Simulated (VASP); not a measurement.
# HfTeS in VASP: single point with HSE06

Aim: the single point of HfTeS with HSE06.

Program: VASP 6.6.1. These are calculated values, not measurements. Logs are shortened: lines on timing, memory, paths and dates and some standing lists are left out, and cuts for length are marked.

### 1 The cell of the first run

The cell holds a slab with vacuum, 3 atoms: a = 3.829 Å, b = 3.829 Å, c = 30.891 Å, α = 90.00°, β = 90.00°, γ = 120.00°.

### 2 Single point, HSE06

The input, POSCAR:

```
HfTeS
1.0
    3.8288862416      0.0000000000      0.0000000000
   -1.9144431208      3.3159127535      0.0000000000
    0.0000000000      0.0000000000     30.8910945856
Hf S Te
1 1 1
Direct
    0.0000000000      0.0000000000      0.2975449606
    0.3333333333      0.6666666667      0.3390056082
    0.6666666667      0.3333333333      0.2374877377
```

The input, INCAR.step1:

```
PREC = Accurate
ENCUT = 400
EDIFF = 1E-5
ISMEAR = -1
SIGMA = 0.02
LREAL = False
LASPH = True
NELM = 120
ALGO = Normal
ISIF = 2
LWAVE = True
LCHARG = False
LDIPOL = True
IDIPOL = 3
DIPOL = 0.5 0.5 0.291
GGA = PE
NBANDS = 18
GGA_COMPAT = False
NELMDL = -8
```

The input, INCAR.step2:

```
PREC = Accurate
ENCUT = 400
EDIFF = 1E-6
ISMEAR = -1
SIGMA = 0.02
LREAL = False
LASPH = True
NELM = 120
ALGO = Normal
ISIF = 2
LWAVE = False
LCHARG = False
LDIPOL = True
IDIPOL = 3
DIPOL = 0.5 0.5 0.291
GGA = PE
LHFCALC = True
HFSCREEN = 0.2079
PRECFOCK = Normal
ISTART = 1
NBANDS = 18
GGA_COMPAT = False
```

The input, KPOINTS:

```
regular mesh
0
Gamma
  6 6 1
```

Potentials or basis: VASP PAW PBE potentials, release 64 (Hf_pv, S, Te).

On the command line:

```
$ cat potpaw_PBE.64/Hf_pv/POTCAR potpaw_PBE.64/S/POTCAR potpaw_PBE.64/Te/POTCAR > POTCAR
$ cp INCAR.step1 INCAR
$ mpirun -np 1 vasp_std > vasp.out
$ cp INCAR.step2 INCAR
$ mpirun -np 1 vasp_std > vasp.out
```

OUTCAR:

```text
PREC = Accurate
   ENCUT = 400
   EDIFF = 1E-6
   ISMEAR = -1
   LREAL = False
   LASPH = True
   NELM = 120
   ISIF = 2
   GGA = PE
   LHFCALC = True
   HFSCREEN = 0.2079
   PRECFOCK = Normal
   ISTART = 1

 ion  position               nearest neighbor table
   1  0.000  0.000  0.298-   2 2.55   2 2.55   2 2.55   3 2.89   3 2.89   3 2.89
   2  0.333  0.667  0.339-   1 2.55   1 2.55   1 2.55
   3  0.667  0.333  0.237-   1 2.89   1 2.89   1 2.89

  LATTYP: Found a hexagonal cell.
 ALAT       =     3.8288862416
 C/A-ratio  =     8.0679060793

  Lattice vectors:

 A1 = (   3.8288862416,   0.0000000000,   0.0000000000)
 A2 = (  -1.9144431208,   3.3159127535,   0.0000000000)
 A3 = (   0.0000000000,   0.0000000000,  30.8910945856)

Analysis of symmetry for initial positions (statically):
=====================================================================
 Subroutine PRICEL returns:
 Original cell was already a primitive cell.

 Routine SETGRP: Setting up the symmetry group for a
 hexagonal supercell.

 Subroutine GETGRP returns: Found  6 space group operations
 (whereof  6 operations were pure point group operations)
 out of a pool of 24 trial point group operations.

The static configuration has the point symmetry C_3v.

Analysis of symmetry for dynamics (positions and initial velocities):
=====================================================================
 Subroutine PRICEL returns:
 Original cell was already a primitive cell.

 Routine SETGRP: Setting up the symmetry group for a
 hexagonal supercell.

 Subroutine GETGRP returns: Found  6 space group operations
 (whereof  6 operations were pure point group operations)
 out of a pool of 24 trial point group operations.

The dynamic configuration has the point symmetry C_3v.

 Subroutine INISYM returns: Found  6 space group operations
 (whereof  6 operations are pure point group operations),
 and found     1 'primitive' translations

----------------------------------------------------------------------------------------

                                     Primitive cell

  volume of cell :     392.2011

  direct lattice vectors                    reciprocal lattice vectors
     3.828886242  0.000000000  0.000000000     0.261172554  0.150788045  0.000000000
    -1.914443121  3.315912754  0.000000000     0.000000000  0.301576089  0.000000000
[... 80 lines left out ...]
   NELECT =      22.0000    total number of electrons
   NUPDOWN=      -1.0000    fix difference up-down
   EMIN   =  10.00;   EMAX   =-10.00  energy-range for DOS
   EFERMI =   0.00;   METHOD = LEGACY
   ISMEAR =    -1;   SIGMA  =   0.02  broadening in eV -4-tet -1-fermi 0-gaus
   EFERMI_NEDOS =   21; number of points for ismear=-14 and -15
   IALGO  =     38    algorithm
   IMIX   =      1    mixing-type and parameters
     AMIX     =   0.40;   BMIX     =  1.00
     AMIX_MAG =   1.60;   BMIX_MAG =  1.00
  volume/ion in A,a.u.               =     130.73       882.23
  Fermi-wavevector in a.u.,A,eV,Ry     =   0.626680  1.184254  5.343393  0.392728
  Thomas-Fermi vector in A             =   1.688018
   LORBIT       =      0    0 simple, 1 ext, 2 COOP (PROOUT), +10 PAW based schemes
   GGA     = PE    functional components
   LHFCALC =     T    Hartree Fock is set to
   PRECFOCK=normal    Normal, Fast or Accurate (Low or Medium for compatibility)
   ENCUT4O =  -1.0   cutoff for four orbital integrals eV
   NKREDX  =     1    reduce k-point grid by
   NKREDY  =     1    reduce k-point grid by
   NKREDZ  =     1    reduce k-point grid by
   AEXX    =    0.2500 exact exchange contribution
   HFSCREEN=    0.2079 screening length (either q_TF or 0.3 A-1)
   HFSCREENC=   0.2079 screening length for correlation (either q_TF or 0.3 A-1)
   ENCUTFOCK=  -1.0 apply spherical cutoff to Coloumb kernel
   IVDW    =     0    specifies the selected vdW correction
   LEPSILON=     F    determine dielectric tensor
   LRPA    =     F    only Hartree local field effects (RPA)
 non-spin polarized calculation
  energy-cutoff  :      400.00
  volume of cell :      392.20
 maximum number of plane-waves:      7153
 NGX is ok and might be reduce to    28
  NGX = 20; NGY = 20; NGZ =160

 number of electron      21.9999999 magnetization

 dipolmoment           0.000000      0.000000      0.002451 electrons x Angstroem

 Free energy of the ion-electron system (eV)
  ---------------------------------------------------
  ext. energy  EPLUGINS =         0.00000000
  ---------------------------------------------------
  free energy    TOTEN  =       -24.50051304 eV

  energy without entropy =      -24.50051301  energy(sigma->0) =      -24.50051302

 E-fermi :  -2.7663     XC(G=0):  -1.9302

 val. band max:       -3.0550684012   @ k =   0.0000   0.0000   0.0000
 cond. band min:      -2.4694280894   @ k =   0.5000   0.0000   0.0000
 fundamental gap:      0.5856403118
 Fermi energy:        -2.7663397198

 k-point     1 :       0.0000    0.0000    0.0000
  band No.  band energies     occupation
      1     -37.3287      2.00000
      2     -37.2698      2.00000
      3     -37.2698      2.00000
      4     -18.3480      2.00000
      5     -15.6755      2.00000
      6      -8.6619      2.00000
[... 124 lines left out ...]
      5     -14.4558      2.00000
      6      -8.5394      2.00000
[... 10 lines left out ...]
     17       2.8729      0.00000
     18       4.3737      0.00000

------------------------ aborting loop because EDIFF is reached ----------------------------------------

 vacuum level on the upper side and lower side of the slab       (xc-potential included)         0.019        -0.015

  FORCE on cell =-STRESS in cart. coord.  units (eV):
  Direction    XX          YY          ZZ          XY          YZ          ZX
  --------------------------------------------------------------------------------------
  -------------------------------------------------------------------------------------
  Total       -0.5525711     -0.5525711     -0.4270464     -0.0000000      0.0000000      0.0000000
  in kB       -2.2573031     -2.2573031     -1.7445233     -0.0000000      0.0000000      0.0000000
  external PRESSURE =      -2.0863765 kB  Pullay stress =       0.0000000 kB

 VOLUME and BASIS-vectors are now :
 -----------------------------------------------------------------------------
  energy-cutoff  :      400.00
  volume of cell :      392.20
      direct lattice vectors                 reciprocal lattice vectors
     3.828886242  0.000000000  0.000000000     0.261172554  0.150788045  0.000000000
    -1.914443121  3.315912754  0.000000000     0.000000000  0.301576089  0.000000000
     0.000000000  0.000000000 30.891094586     0.000000000  0.000000000  0.032371789

 POSITION                                       TOTAL-FORCE (eV/Angst)
 -----------------------------------------------------------------------------------
      0.00000      0.00000      9.19149        -0.000000      0.000000      0.007994
     -0.00000      2.21061     10.47225         0.000000      0.000000     -0.129807
      1.91444      1.10530      7.33626        -0.000000      0.000000      0.121813
 -----------------------------------------------------------------------------------
    total drift:                                0.000001      0.000001     -0.000219

  FREE ENERGIE OF THE ION-ELECTRON SYSTEM (eV)
  ---------------------------------------------------
  free  energy   TOTEN  =       -24.5005130424 eV

  energy  without entropy=      -24.5005130050  energy(sigma->0) =      -24.50051302

 vacuum level on the upper side and lower side of the slab         2.012         1.978
```

OSZICAR.step1:

```text
N       E                     dE             d eps       ncg     rms          rms(c)
DAV:   1     0.994888484578E+02    0.99489E+02   -0.78580E+03   308   0.683E+02
DAV:   2    -0.966997936822E+01   -0.10916E+03   -0.10707E+03   334   0.145E+02
DAV:   3    -0.219428229272E+02   -0.12273E+02   -0.12160E+02   374   0.489E+01
[... 15 lines left out ...]
DAV:  19    -0.207300398852E+02   -0.13421E-03   -0.88965E-06   260   0.116E-02    0.188E-02
DAV:  20    -0.207301741574E+02   -0.13427E-03   -0.13555E-05   278   0.117E-02    0.125E-02
DAV:  21    -0.207301950703E+02   -0.20913E-04   -0.50652E-07   272   0.286E-03    0.953E-03
DAV:  22    -0.207302327348E+02   -0.37664E-04   -0.12857E-06   248   0.451E-03    0.516E-03
DAV:  23    -0.207302374543E+02   -0.47195E-05   -0.83390E-08   246   0.155E-03
   1 F= -.20730237E+02 E0= -.20729116E+02  d E =-.224196E-02
```

Run time: 38 min. Hardware: 1 thread of AMD EPYC 7R43 (Zen 3), shared host; peak memory 0.54 GiB.

What came out:

```
Free energy            : -24.5005 eV
Largest force          : 0.130 eV/Å
Band gap on the k mesh : 0.59 eV, indirect (least direct gap 1.27 eV)
```

Forces on the atoms (eV/Å):
```
Hf   0.000  0.000  0.008
S    0.000  0.000 -0.130
Te   0.000  0.000  0.122
```

Levels at points of the mesh, in eV from the valence-band top:
| k point | band 9 | band 10 | band 11 | band 12 | band 13 | band 14 |
| --- | --- | --- | --- | --- | --- | --- |
| (0.00, 0.00, 0.00) | -2.23 | 0.00 | 0.00 | 1.27 | 1.27 | 2.11 |
| (0.50, 0.00, 0.00) | -3.72 | -2.50 | -1.56 | 0.59 | 3.07 | 3.15 |

Caveat: the PAW data sets were made with another functional, which shifts forces and pressure a little; spin-orbit coupling is left out, which moves the levels of the heavy elements.
